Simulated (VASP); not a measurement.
Write the native input for VASP 6.6.1 that does the following.

* Task: single point
* Functional: PBE
* Potentials or basis: VASP PAW PBE potentials, release 64 (Cu)
* Cutoff: 600 eV
* k mesh: 16 × 16 × 16
* Occupations: gaussian, width 0.1 eV
* Spin: no spin polarisation
* Dipole correction: no
* Further INCAR settings: ALGO = Normal; EDIFF = 1e-06; NBANDS = 12

The structure of Cu lies in POSCAR:

```
Cu
1.0
    0.0000000000      1.7909550000      1.7909550000
    1.7909550000      0.0000000000      1.7909550000
    1.7909550000      1.7909550000      0.0000000000
Cu
1
Direct
    0.0000000000      0.0000000000      0.0000000000
```

One way to write it, as run:

INCAR

```
PREC = Accurate
ENCUT = 600
EDIFF = 1E-6
ISMEAR = 0
SIGMA = 0.1
LREAL = F
LASPH = T
NELM = 120
ALGO = Normal
ISIF = 2
LWAVE = F
LCHARG = T
GGA = PE
LELF = T
LVHAR = T
NBANDS = 12
GGA_COMPAT = F
```

KPOINTS

```
regular mesh
0
Gamma
  16 16 16
```

Potentials or basis: VASP PAW PBE potentials, release 64 (Cu).

Run with:

```console
$ cat potpaw_PBE.64/Cu/POTCAR > POTCAR
$ mpirun -np 1 vasp_std > vasp.out
```

It gave:

- Pressure: 6.9 GPa
- Band gap on the k mesh: zero (an odd number of electrons rules out a gap without spin polarisation)

Caveat: the cell stands under pressure.

It took 15 s on 1 thread of Intel Xeon 8481C, with other jobs on the host, peak memory 0.14 GiB.
